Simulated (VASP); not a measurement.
Runs of VASP 6.6.1 on CdSe. The structure is that of space group P6_3mc (No. 186), or close to it. The cells are those of the table. 

| cell | gap on the mesh (eV) | pressure (GPa) | largest force (eV/Å) |
| --- | --- | --- | --- |
| relaxed from a = 4.469, b = 4.469, c = 7.295 Å, angles 90.0, 90.0, 120.0°, 4 atoms | 0.41 | -2.1 | - |
| relaxed from a = 4.293, b = 4.293, c = 7.008 Å, angles 90.0, 90.0, 120.0°, 4 atoms | 0.68 | 3.5 | 0.01 |
| relaxed from a = 4.247, b = 4.247, c = 6.933 Å, angles 90.0, 90.0, 120.0°, 4 atoms | 0.75 | 5.6 | 0.01 |
| relaxed from a = 4.510, b = 4.510, c = 7.363 Å, angles 90.0, 90.0, 120.0°, 4 atoms | (a) | -3.0 | 0.01 |

Alike in all rows: task relaxation of shape and atoms at fixed volume; level PBE; potentials or basis VASP PAW PBE potentials, release 64 (Cd, Se); no spin polarisation; k mesh 9 × 9 × 6; cutoff (eV) 500; smearing gaussian 0.02 eV.

Task: Fill in the values left out.

Result: (a) 0.35.

Caveats: semilocal functionals underestimate gaps, and a narrow one can read as zero; the relaxation stopped at its first step, so nothing moved (at least some runs).

A k mesh can miss the band edges, and the runs leave out spin-orbit coupling on Cd, Se.

Cost: 4 timed runs behind this (PBE cell relaxation; inputs of 4 atoms) took 4.1 to 4.7 min of wall time each, on one MPI rank of virtual AMD Turin. Launch command: `mpirun -np 1 vasp_std > vasp.out`. The hosts were shared with other jobs, which can slow a run.
